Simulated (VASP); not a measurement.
# Cs in VASP: single point with PBEsol

Aim: the single point of Cs with PBEsol.

Everything below comes from runs of VASP 6.6.1. Logs are shortened: lines on timing, memory, paths and dates and some standing lists are left out, and cuts for length are marked.

## 1. The cell of the first run

The cell holds a slab with vacuum, 1 atom: a = 5.235 Å, b = 5.235 Å, c = 20.000 Å, α = 90.00°, β = 90.00°, γ = 109.47°.

## 2. Single point, PBEsol

Contents of INCAR:

```
PREC     = Accurate       # precision mode
ENCUT    = 400            # plane-wave cutoff, eV
EDIFF    = 1E-6           # SCF threshold, eV
ISMEAR   = -4             # smearing method
SIGMA    = 0.1            # smearing width, eV
LREAL    = False          # projectors in reciprocal space
LASPH    = True           # aspherical terms in the spheres
NELM     = 120            # most SCF steps
ALGO     = Normal         # electronic algorithm
ISIF     = 2              # what is computed and relaxed
LWAVE    = False          # write WAVECAR
LCHARG   = False          # write CHGCAR
LDIPOL   = True         
IDIPOL   = 3            
DIPOL    = 0.5 0.5 0.500
GGA      = PS             # functional
NBANDS   = 10             # bands
GGA_COMPAT= False        
NELMDL   = -8
```

Contents of KPOINTS:

```
Automatic mesh
0
Gamma
  8 8 1
```

Contents of POSCAR:

```
Cs
1.0
    5.2351192912      0.0000000000      0.0000000000
   -1.7450397637      4.9357178015      0.0000000000
    0.0000000000      0.0000000000     20.0000000000
Cs
1
Direct
    0.0000000000      0.0000000000      0.5000000000
```

Potentials or basis: VASP PAW PBE potentials, release 64 (Cs_sv).

The run is started by

```sh
$ cat potpaw_PBE.64/Cs_sv/POTCAR > POTCAR
$ mpirun -np 1 vasp_std > vasp.out
```

OUTCAR:

```text
PREC = Accurate
   ENCUT = 400
   EDIFF = 1E-6
   ISMEAR = -4
   LREAL = False
   LASPH = True
   NELM = 120
   ISIF = 2
   GGA = PS
   NELMDL = -8

 ion  position               nearest neighbor table
   1  0.000  0.000  0.500-

  LATTYP: Found a base centered orthorhombic cell.
 ALAT       =     6.0449950640
 B/A-ratio  =     1.4142135624
 C/A-ratio  =     3.3085221391

  Lattice vectors:

 A1 = (   5.2351192912,   0.0000000000,   0.0000000000)
 A2 = (  -1.7450397637,   4.9357178015,   0.0000000000)
 A3 = (   0.0000000000,   0.0000000000,  20.0000000000)

Analysis of symmetry for initial positions (statically):
=====================================================================
 Subroutine PRICEL returns:
 Original cell was already a primitive cell.

 Routine SETGRP: Setting up the symmetry group for a
 base centered orthorhombic supercell.

 Subroutine GETGRP returns: Found  8 space group operations
 (whereof  8 operations were pure point group operations)
 out of a pool of  8 trial point group operations.

The static configuration has the point symmetry D_2h.

Analysis of symmetry for dynamics (positions and initial velocities):
=====================================================================
 Subroutine PRICEL returns:
 Original cell was already a primitive cell.

 Routine SETGRP: Setting up the symmetry group for a
 base centered orthorhombic supercell.

 Subroutine GETGRP returns: Found  8 space group operations
 (whereof  8 operations were pure point group operations)
 out of a pool of  8 trial point group operations.

The dynamic configuration has the point symmetry D_2h.

 Subroutine INISYM returns: Found  8 space group operations
 (whereof  8 operations are pure point group operations),
 and found     1 'primitive' translations

----------------------------------------------------------------------------------------

                                     Primitive cell

  volume of cell :     516.7814

  direct lattice vectors                    reciprocal lattice vectors
     5.235119291  0.000000000  0.000000000     0.191017615  0.067534925  0.000000000
    -1.745039764  4.935717802  0.000000000     0.000000000  0.202604776  0.000000000
     0.000000000  0.000000000 20.000000000     0.000000000  0.000000000  0.050000000

  length of vectors
     5.235119291  5.235119291 20.000000000     0.202604776  0.202604776  0.050000000

  position of ions in fractional coordinates (direct lattice)
     0.000000000  0.000000000  0.500000000

  ion indices of the primitive-cell ions
   primitive index   ion index
                 1           1

----------------------------------------------------------------------------------------

 KPOINTS: Automatic mesh

Automatic generation of k-mesh.
 Grid dimensions read from file:
 generate k-points for:    8    8    1

 Generating k-lattice:

  Cartesian coordinates                     Fractional coordinates (reciprocal lattice)
     0.023877202  0.008441866  0.000000000     0.125000000 -0.000000000  0.000000000
     0.000000000  0.025325597  0.000000000     0.000000000  0.125000000  0.000000000
     0.000000000  0.000000000  0.050000000     0.000000000  0.000000000  1.000000000

  Length of vectors
     0.025325597  0.025325597  0.050000000

  Shift w.r.t. Gamma in fractional coordinates (k-lattice)
     0.000000000  0.000000000  0.000000000

 TETIRR: Found    100 inequivalent tetrahedra from      384

 Subroutine IBZKPT returns following result:
 ===========================================

 Found     21 irreducible k-points:

 Following reciprocal coordinates:
            Coordinates               Weight
  0.000000  0.000000  0.000000      1.000000
  0.125000  0.000000  0.000000      4.000000
  0.250000  0.000000  0.000000      4.000000
  0.375000  0.000000  0.000000      4.000000
  0.500000  0.000000  0.000000      2.000000
  0.125000  0.125000  0.000000      2.000000
[... 13 lines left out ...]
 -0.375000  0.375000  0.000000      2.000000
  0.500000  0.500000  0.000000      1.000000
   k-points           NKPTS =     21   k-points in BZ     NKDIM =     21   number of bands    NBANDS=     10
   number of dos      NEDOS =    301   number of ions     NIONS =      1
   total plane-waves  NPLWV = 181440
   dimension x,y,z NGX =    36 NGY =   36 NGZ =  140
   dimension x,y,z NGXF=    72 NGYF=   72 NGZF=  280
   ions per type =               1
   NGX,Y,Z   is equivalent  to a cutoff of  11.43, 11.43, 11.64 a.u.
   NGXF,Y,Z  is equivalent  to a cutoff of  22.86, 22.86, 23.27 a.u.
 SYSTEM =  unknown system
   PREC   = accura    normal or accurate (medium, high low for compatibility)
   ISTART =      0    job   : 0-new  1-cont  2-samecut
   ICHARG =      2    charge: 1-file 2-atom 10-const
   ISPIN  =      1    spin polarized calculation?
   LNONCOLLINEAR =      F non collinear calculations
   LSORBIT =      F    spin-orbit coupling
   LASPH  =      T    aspherical Exc in radial PAW
   ENCUT  =  400.0 eV  29.40 Ry    5.42 a.u.   8.54  8.54 32.61*2*pi/ulx,y,z
   NELM   =    120;   NELMIN=  2; NELMDL= -8     # of ELM steps
   EDIFF  = 0.1E-05   stopping-criterion for ELM
   LREAL  =      F    real-space projection
   EDIFFG = 0.1E-04   stopping-criterion for IOM
   NSW    =      0    number of steps for IOM
   IBRION =     -1    ionic relax: 0-MD 1-quasi-New 2-CG
   NFREE  =      0    steps in history (QN), initial steepest desc. (CG)
   ISIF   =      2    stress and relaxation
   ISYM   =      2    0-nonsym 1-usesym 2-fastsym
   POTIM  = 0.5000    time-step for ionic-motion
   TEBEG  =    0.0;   TEEND  =   0.0 temperature during run
   PSTRESS=    0.0 pullay stress
   NELECT =       9.0000    total number of electrons
   NUPDOWN=      -1.0000    fix difference up-down
   EMIN   =  10.00;   EMAX   =-10.00  energy-range for DOS
   EFERMI =   0.00;   METHOD = LEGACY
   ISMEAR =    -4;   SIGMA  =   0.10  broadening in eV -4-tet -1-fermi 0-gaus
   EFERMI_NEDOS =   21; number of points for ismear=-14 and -15
   IALGO  =     38    algorithm
   IMIX   =      4    mixing-type and parameters
     AMIX     =   0.40;   BMIX     =  1.00
     AMIX_MAG =   1.60;   BMIX_MAG =  1.00
  volume/ion in A,a.u.               =     516.78      3487.41
  Fermi-wavevector in a.u.,A,eV,Ry     =   0.424346  0.801898  2.449994  0.180069
  Thomas-Fermi vector in A             =   1.389037
   LORBIT       =      0    0 simple, 1 ext, 2 COOP (PROOUT), +10 PAW based schemes
   GGA     = PS    functional components
   LHFCALC =     F    Hartree Fock is set to
   AEXX    =    0.0000 exact exchange contribution
   IVDW    =     0    specifies the selected vdW correction
   LEPSILON=     F    determine dielectric tensor
   LRPA    =     F    only Hartree local field effects (RPA)
 non-spin polarized calculation
 Fermi weights with tetrahedron method witout Bloechl corrections
  energy-cutoff  :      400.00
  volume of cell :      516.78
 maximum number of plane-waves:      9425
 NGX is ok and might be reduce to    36

 dipolmoment           0.000000      0.000000     -0.000000 electrons x Angstroem

 number of electron       9.0000002 magnetization

 dipolmoment           0.000000      0.000000      0.000000 electrons x Angstroem

 Free energy of the ion-electron system (eV)
  ---------------------------------------------------
  ext. energy  EPLUGINS =         0.00000000
  ---------------------------------------------------
  free energy    TOTEN  =        -0.67275384 eV

  energy without entropy =       -0.67275384  energy(sigma->0) =       -0.67275384

 E-fermi :  -1.4942     XC(G=0):  -1.8206

 val. band max:       -1.5447959782   @ k =  -0.3750   0.2500   0.0000
 cond. band min:      -1.3753621760   @ k =   0.2500   0.2500   0.0000
 fundamental gap:      0.1694338022
 Fermi energy:        -1.4942021260

 k-point     1 :       0.0000    0.0000    0.0000
  band No.  band energies     occupation
      1     -25.7085      2.00000
      2     -12.5318      2.00000
      3     -12.4169      2.00000
      4     -12.4042      2.00000
      5      -2.6426      2.00000
      6      -0.8345      0.00000
      7      -0.2426      0.00000
      8       0.2795      0.00000
      9       0.6435      0.00000
     10       0.9863      0.00000

 k-point     2 :       0.1250    0.0000    0.0000
  band No.  band energies     occupation
      1     -25.7079      2.00000
      2     -12.5299      2.00000
      3     -12.4291      2.00000
      4     -12.4094      2.00000
      5      -2.5069      2.00000
      6      -0.7846      0.00000
      7      -0.1488      0.00000
      8       0.2309      0.00000
      9       0.7324      0.00000
     10       1.0065      0.00000

 k-point     3 :       0.2500    0.0000    0.0000
  band No.  band energies     occupation
      1     -25.7065      2.00000
      2     -12.5254      2.00000
      3     -12.4680      2.00000
      4     -12.4120      2.00000
      5      -2.1284      2.00000
      6      -0.6523      0.00000
      7      -0.0181      0.00000
      8       0.1402      0.00000
      9       0.9662      0.00000
     10       0.9848      0.00000

 k-point     4 :       0.3750    0.0000    0.0000
  band No.  band energies     occupation
      1     -25.7051      2.00000
      2     -12.5210      2.00000
      3     -12.5074      2.00000
      4     -12.4134      2.00000
      5      -1.5956      1.25302
      6      -0.4971      0.00000
      7      -0.3535      0.00000
      8       0.4122      0.00000
      9       0.8192      0.00000
     10       1.3333      0.00000
[... 183 lines left out ...]
 k-point    19 :       0.5000    0.3750    0.0000
  band No.  band energies     occupation
      1     -25.7018      2.00000
      2     -12.5285      2.00000
      3     -12.5119      2.00000
      4     -12.4707      2.00000
      5      -0.9837      0.00081
      6      -0.2116      0.00000
      7      -0.2038      0.00000
      8       0.6217      0.00000
      9       0.7245      0.00000
     10       1.4219      0.00000

 k-point    20 :      -0.3750    0.3750    0.0000
  band No.  band energies     occupation
      1     -25.7024      2.00000
      2     -12.5183      2.00000
      3     -12.5137      2.00000
      4     -12.4642      2.00000
      5      -1.3008      0.36944
      6      -0.3427      0.00000
      7      -0.1684      0.00000
      8       0.7065      0.00000
      9       1.0263      0.00000
     10       1.2837      0.00000

 k-point    21 :       0.5000    0.5000    0.0000
  band No.  band energies     occupation
      1     -25.7014      2.00000
      2     -12.5372      2.00000
      3     -12.5106      2.00000
      4     -12.4722      2.00000
      5      -0.9996      0.00000
      6      -0.2112      0.00000
      7      -0.1065      0.00000
      8       0.5944      0.00000
      9       0.9377      0.00000
     10       1.2548      0.00000

------------------------ aborting loop because EDIFF is reached ----------------------------------------

 vacuum level on the upper side and lower side of the slab       (xc-potential included)        -0.186        -0.186

  FORCE on cell =-STRESS in cart. coord.  units (eV):
  Direction    XX          YY          ZZ          XY          YZ          ZX
  --------------------------------------------------------------------------------------
  -------------------------------------------------------------------------------------
  Total       -0.0832902     -0.1603270     -0.0062245     -0.1089466      0.0000000      0.0000000
  in kB       -0.2582245     -0.4970619     -0.0192977     -0.3377671      0.0000000      0.0000000
  external PRESSURE =      -0.2581947 kB  Pullay stress =       0.0000000 kB

 VOLUME and BASIS-vectors are now :
 -----------------------------------------------------------------------------
  energy-cutoff  :      400.00
  volume of cell :      516.78
      direct lattice vectors                 reciprocal lattice vectors
     5.235119291  0.000000000  0.000000000     0.191017615  0.067534925  0.000000000
    -1.745039764  4.935717802  0.000000000     0.000000000  0.202604776  0.000000000
     0.000000000  0.000000000 20.000000000     0.000000000  0.000000000  0.050000000

 POSITION                                       TOTAL-FORCE (eV/Angst)
 -----------------------------------------------------------------------------------
      0.00000      0.00000     10.00000         0.000000      0.000000      0.000000
 -----------------------------------------------------------------------------------
    total drift:                                0.000000      0.000000      0.000000

  FREE ENERGIE OF THE ION-ELECTRON SYSTEM (eV)
  ---------------------------------------------------
  free  energy   TOTEN  =        -0.6727538382 eV

  energy  without entropy=       -0.6727538382  energy(sigma->0) =       -0.67275384

 vacuum level on the upper side and lower side of the slab         0.535         0.535
```

Run time: 2.5 min. Hardware: 1 thread of Intel Xeon 8481C, shared host; peak memory 0.44 GiB.

Results:

```yaml
Free_energy: -0.6728 eV
Band_gap_on_the_k_mesh: zero (an odd number of electrons rules out a gap without spin polarisation)
```

Caveat: the PAW data sets were made with another functional, which shifts forces and pressure a little; spin-orbit coupling is left out, which moves the levels of the heavy elements; tetrahedron occupations give inexact forces and stress in metals.

The gap in the log of VASP goes by the Fermi energy; the results here count the filled bands.